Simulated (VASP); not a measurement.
Input of a VASP 6.6.1 run:

Contents of INCAR:

```
SYSTEM = CsAs
PREC = Accurate ; ENCUT = 500
EDIFF = 1E-7 ; ISMEAR = 0
SIGMA = 0.1 ; LREAL = .False.
LASPH = .True. ; NELM = 120
ALGO = Normal ; ISIF = 3
LWAVE = .False. ; LCHARG = .False.
GGA = PE ; IBRION = 2
NSW = 90 ; EDIFFG = -0.04
GGA_COMPAT = .False. ; NELMIN = 4
```

Contents of KPOINTS:

```
Automatic mesh
0
Gamma
  6 6 6
  0 0 0
```

File POSCAR:

```
CsAs
1.0
    0.0000000000      3.1723371800      3.1723371800
    3.1723371800      0.0000000000      3.1723371800
    3.1723371800      3.1723371800      0.0000000000
Cs As
1 1
Direct
    0.0000000000      0.0000000000      0.0000000000
    0.2500000000      0.2500000000      0.2500000000
```

Potentials or basis: VASP PAW PBE potentials, release 64 (Cs_sv, As).

Launch:

```console
$ cat potpaw_PBE.64/Cs_sv/POTCAR potpaw_PBE.64/As/POTCAR > POTCAR
$ mpirun -np 1 vasp_std > vasp.out
```

(1) Estimate the space group after relaxing (to 0.1 Å).

(2) Estimate the band gap on the k mesh.

(3) Estimate the relaxed cell.

(4) Estimate the relaxed volume.

## Answers

(1) F-43m (No. 216).

(2) zero (bands 7 and 8 overlap by 0.28 eV).

(3) a = 5.839 Å, b = 5.839 Å, c = 5.839 Å, α = 60.00°, β = 60.00°, γ = 60.00°.

(4) 70.38 Å³/atom.

Caveat: the volume moved by over 15 % at a fixed basis, so the end points are rough; spin-orbit coupling is left out, which moves the levels of the heavy elements.

The PBE cell relaxation behind this (2 atoms in its input) needed 48 s of wall time on one MPI rank of Intel Xeon 8481C. The host was shared with other jobs.
